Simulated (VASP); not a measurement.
Set up this calculation in VASP 6.6.1, as the native input.

```yaml
Task: single point
Functional: PBEsol
Potentials_or_basis: VASP PAW PBE potentials, release 64 (Bi_d)
Cutoff: 500 eV
k_mesh: 20 × 20 × 20
Occupations: gaussian, width 0.1 eV
Spin: no spin polarisation
Dipole_correction: no
Further_INCAR_settings: ALGO = Normal; EDIFF = 1e-06; NBANDS = 14
```

The structure of Bi lies in POSCAR:

```
Bi
1.0
   -1.9586647245      1.9586647245      1.9586647245
    1.9586647245     -1.9586647245      1.9586647245
    1.9586647245      1.9586647245     -1.9586647245
Bi
1
Direct
    0.0000000000      0.0000000000      0.0000000000
```

This isn't the form of Bi at room conditions, which is rhombohedral.

The input as run:

INCAR

```
ALGO = Normal
EDIFF = 1E-6
ENCUT = 500
GGA = PS
GGA_COMPAT = False
ISIF = 2
ISMEAR = 0
LASPH = True
LCHARG = True
LELF = True
LREAL = False
LVHAR = True
LWAVE = False
NBANDS = 14
NELM = 120
PREC = Accurate
SIGMA = 0.1
```

KPOINTS

```
k-points
0
Gamma
  20 20 20
```

Potentials or basis: VASP PAW PBE potentials, release 64 (Bi_d).

The run is started by

```console
$ cat potpaw_PBE.64/Bi_d/POTCAR > POTCAR
$ mpirun -np 1 vasp_std > vasp.out
```

Results of the run:

```
Pressure               : -0.1 GPa
Band gap on the k mesh : zero (an odd number of electrons rules out a gap without spin polarisation)
```

Caveat: the PAW data sets were made with another functional, which shifts forces and pressure a little; spin-orbit coupling is left out, which moves the levels of the heavy elements.

Run time: 91 s on 1 thread of Intel Xeon 8481C, on a shared host, peak memory 0.22 GiB.
